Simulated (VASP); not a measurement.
# BeH2 (Im-3m) in VASP: single point with PBE

Aim: the single point of BeH2 with PBE.

Program: VASP 6.6.1. These are calculated values, not measurements. Logs are shortened: lines on timing, memory, paths and dates and some standing lists are left out, and cuts for length are marked.

**1. The cell of the first run**

The structure is cubic, space group Im-3m (No. 229). Conventional cell: a = 4.775 Å, b = 4.775 Å, c = 4.775 Å, α = 90.00°, β = 90.00°, γ = 90.00°. Within 1.6 Å of Be (site symmetry 4/mmm) lie 4 H at 1.19 Å. H (site symmetry -4m2) has 2 Be at 1.19 Å within 1.6 Å.

**2. Single point, PBE**

INCAR reads:

```
ALGO = Normal ; EDIFF = 1E-6
ENCUT = 600 ; GGA = PE
GGA_COMPAT = F ; ISIF = 2
ISMEAR = 0 ; LASPH = T
LCHARG = F ; LREAL = F
LWAVE = F ; NBANDS = 16
NELM = 120 ; PREC = Accurate
SIGMA = 0.1
```

KPOINTS reads:

```
k-points
0
Gamma
  6 6 6
```

POSCAR reads:

```
BeH2
1.0
   -2.3876557600      2.3876557600      2.3876557600
    2.3876557600     -2.3876557600      2.3876557600
    2.3876557600      2.3876557600     -2.3876557600
Be H
3 6
Direct
    0.5000000000      0.0000000000      0.5000000000
    0.5000000000      0.5000000000      0.0000000000
    0.0000000000      0.5000000000      0.5000000000
    0.5000000000      0.7500000000      0.2500000000
    0.5000000000      0.2500000000      0.7500000000
    0.2500000000      0.7500000000      0.5000000000
    0.7500000000      0.2500000000      0.5000000000
    0.2500000000      0.5000000000      0.7500000000
    0.7500000000      0.5000000000      0.2500000000
```

Potentials or basis: VASP PAW PBE potentials, release 64 (Be, H).

Started as:

```
$ cat potpaw_PBE.64/Be/POTCAR potpaw_PBE.64/H/POTCAR > POTCAR
$ mpirun -np 1 vasp_std > vasp.out
```

OUTCAR:

```text
EDIFF = 1E-6
   ENCUT = 600
   GGA = PE
   ISIF = 2
   ISMEAR = 0
   LASPH = T
   LREAL = F
   NELM = 120
   PREC = Accurate

 ion  position               nearest neighbor table
   1  0.500  0.000  0.500-   4 1.19   5 1.19   6 1.19   7 1.19   2 2.39   3 2.39   2 2.39   3 2.39

   2  0.500  0.500  0.000-   4 1.19   5 1.19   8 1.19   9 1.19   1 2.39   3 2.39   1 2.39   3 2.39

   3  0.000  0.500  0.500-   6 1.19   7 1.19   8 1.19   9 1.19   1 2.39   2 2.39   2 2.39   1 2.39

   4  0.500  0.750  0.250-   1 1.19   2 1.19
   5  0.500  0.250  0.750-   1 1.19   2 1.19
   6  0.250  0.750  0.500-   1 1.19   3 1.19
   7  0.750  0.250  0.500-   1 1.19   3 1.19
   8  0.250  0.500  0.750-   2 1.19   3 1.19
   9  0.750  0.500  0.250-   2 1.19   3 1.19

  LATTYP: Found a body centered cubic cell.
 ALAT       =     4.7753115200

  Lattice vectors:

 A1 = (  -2.3876557600,   2.3876557600,   2.3876557600)
 A2 = (   2.3876557600,  -2.3876557600,   2.3876557600)
 A3 = (   2.3876557600,   2.3876557600,  -2.3876557600)

Analysis of symmetry for initial positions (statically):
=====================================================================
 Subroutine PRICEL returns:
 Original cell was already a primitive cell.

 Routine SETGRP: Setting up the symmetry group for a
 body centered cubic supercell.

 Subroutine GETGRP returns: Found 48 space group operations
 (whereof 48 operations were pure point group operations)
 out of a pool of 48 trial point group operations.

The static configuration has the point symmetry O_h .

Analysis of symmetry for dynamics (positions and initial velocities):
=====================================================================
 Subroutine PRICEL returns:
 Original cell was already a primitive cell.

 Routine SETGRP: Setting up the symmetry group for a
 body centered cubic supercell.

 Subroutine GETGRP returns: Found 48 space group operations
 (whereof 48 operations were pure point group operations)
 out of a pool of 48 trial point group operations.

The dynamic configuration has the point symmetry O_h .

 Subroutine INISYM returns: Found 48 space group operations
 (whereof 48 operations are pure point group operations),
 and found     1 'primitive' translations

[... 103 lines left out ...]
   IBRION =     -1    ionic relax: 0-MD 1-quasi-New 2-CG
   NFREE  =      0    steps in history (QN), initial steepest desc. (CG)
   ISIF   =      2    stress and relaxation
   ISYM   =      2    0-nonsym 1-usesym 2-fastsym
   POTIM  = 0.5000    time-step for ionic-motion
   TEBEG  =    0.0;   TEEND  =   0.0 temperature during run
   PSTRESS=    0.0 pullay stress
   NELECT =      12.0000    total number of electrons
   NUPDOWN=      -1.0000    fix difference up-down
   EMIN   =  10.00;   EMAX   =-10.00  energy-range for DOS
   EFERMI =   0.00;   METHOD = LEGACY
   ISMEAR =     0;   SIGMA  =   0.10  broadening in eV -4-tet -1-fermi 0-gaus
   EFERMI_NEDOS =   21; number of points for ismear=-14 and -15
   IALGO  =     38    algorithm
   IMIX   =      4    mixing-type and parameters
     AMIX     =   0.40;   BMIX     =  1.00
     AMIX_MAG =   1.60;   BMIX_MAG =  1.00
  volume/ion in A,a.u.               =       6.05        40.83
  Fermi-wavevector in a.u.,A,eV,Ry     =   0.988880  1.868712 13.304911  0.977883
  Thomas-Fermi vector in A             =   2.120438
   LORBIT       =      0    0 simple, 1 ext, 2 COOP (PROOUT), +10 PAW based schemes
   GGA     = PE    functional components
   LHFCALC =     F    Hartree Fock is set to
   AEXX    =    0.0000 exact exchange contribution
   IVDW    =     0    specifies the selected vdW correction
   LEPSILON=     F    determine dielectric tensor
   LRPA    =     F    only Hartree local field effects (RPA)
 non-spin polarized calculation
 Gauss-broadening in eV      SIGMA  =   0.10
  energy-cutoff  :      600.00
  volume of cell :       54.45
 maximum number of plane-waves:      1865
 NGX is ok and might be reduce to    36
   NGX = 17   NGY = 17   NGZ = 17

 number of electron      12.0000003 magnetization

 Free energy of the ion-electron system (eV)
  ---------------------------------------------------
  ext. energy  EPLUGINS =         0.00000000
  ---------------------------------------------------
  free energy    TOTEN  =       -21.57518542 eV

  energy without entropy =      -21.57269773  energy(sigma->0) =      -21.57394157

 E-fermi :   2.6338     XC(G=0):  -8.6762

 val. band max:        2.5978501423   @ k =   0.3333   0.3333   0.0000
 cond. band min:       3.0069466894   @ k =   0.1667   0.1667   0.0000
 fundamental gap:      0.4090965471
 Fermi energy:         2.6337976166

 k-point     1 :       0.0000    0.0000    0.0000
  band No.  band energies     occupation
      1      -9.4090      2.00000
      2      -4.2289      2.00000
      3      -4.2288      2.00000
      4      -4.2288      2.00000
      5       0.8596      2.00000
      6       0.8596      2.00000
[... 281 lines left out ...]
      3      -5.1313      2.00000
      4      -5.1312      2.00000
      5      -5.1312      2.00000
      6       3.9202      0.00000
[... 8 lines left out ...]
     15      13.8307      0.00000
     16      13.8307      0.00000

------------------------ aborting loop because EDIFF is reached ----------------------------------------

  FORCE on cell =-STRESS in cart. coord.  units (eV):
  Direction    XX          YY          ZZ          XY          YZ          ZX
  --------------------------------------------------------------------------------------
  -------------------------------------------------------------------------------------
  Total       19.8849706     19.8849706     19.8849706      0.0000000      0.0000000      0.0000000
  in kB      585.1408344    585.1408344    585.1408344      0.0000000      0.0000000      0.0000000
  external PRESSURE =     585.1408344 kB  Pullay stress =       0.0000000 kB

 VOLUME and BASIS-vectors are now :
 -----------------------------------------------------------------------------
  energy-cutoff  :      600.00
  volume of cell :       54.45
      direct lattice vectors                 reciprocal lattice vectors
    -2.387655760  2.387655760  2.387655760     0.000000000  0.209410422  0.209410422
     2.387655760 -2.387655760  2.387655760     0.209410422  0.000000000  0.209410422
     2.387655760  2.387655760 -2.387655760     0.209410422  0.209410422  0.000000000

 POSITION                                       TOTAL-FORCE (eV/Angst)
 -----------------------------------------------------------------------------------
      0.00000      2.38766      0.00000        -0.000000     -0.000000     -0.000000
      0.00000      0.00000      2.38766        -0.000000     -0.000000     -0.000000
      2.38766      0.00000      0.00000        -0.000000     -0.000000     -0.000000
      1.19383     -0.00000      2.38766        -0.000000     -0.000000     -0.000000
      1.19383      2.38766      0.00000        -0.000000      0.000000      0.000000
      2.38766     -0.00000      1.19383        -0.000000      0.000000     -0.000000
     -0.00000      2.38766      1.19383         0.000000     -0.000000      0.000000
      2.38766      1.19383      0.00000         0.000000      0.000000      0.000000
     -0.00000      1.19383      2.38766        -0.000000     -0.000000      0.000000
 -----------------------------------------------------------------------------------
    total drift:                                0.000000      0.000000     -0.000000

  FREE ENERGIE OF THE ION-ELECTRON SYSTEM (eV)
  ---------------------------------------------------
  free  energy   TOTEN  =       -21.5751854234 eV

  energy  without entropy=      -21.5726977251  energy(sigma->0) =      -21.57394157
```

stdout:

```text
POSCAR found type information on POSCAR BeH
 POSCAR found :  2 types and       9 ions
 scaLAPACK will be used
 LDA part: xc-table for (Slater+PW92), standard interpolation
 POSCAR, INCAR and KPOINTS ok, starting setup
 FFT: planning ... GRIDC
 FFT: planning ... GRID_SOFT
 FFT: planning ... GRID
 WAVECAR not read
 entering main loop
```

It took 42 s on 1 thread of Intel Xeon 8259CL, shared host; peak memory 0.2 GiB.

Results:

| Item | Value |
| --- | --- |
| Free energy | -21.5752 eV |
| Pressure | 58.5 GPa |
| Band gap on the k mesh | zero (band 6 reaches 4.21 eV, above the bottom of band 7 at 0.93 eV) |
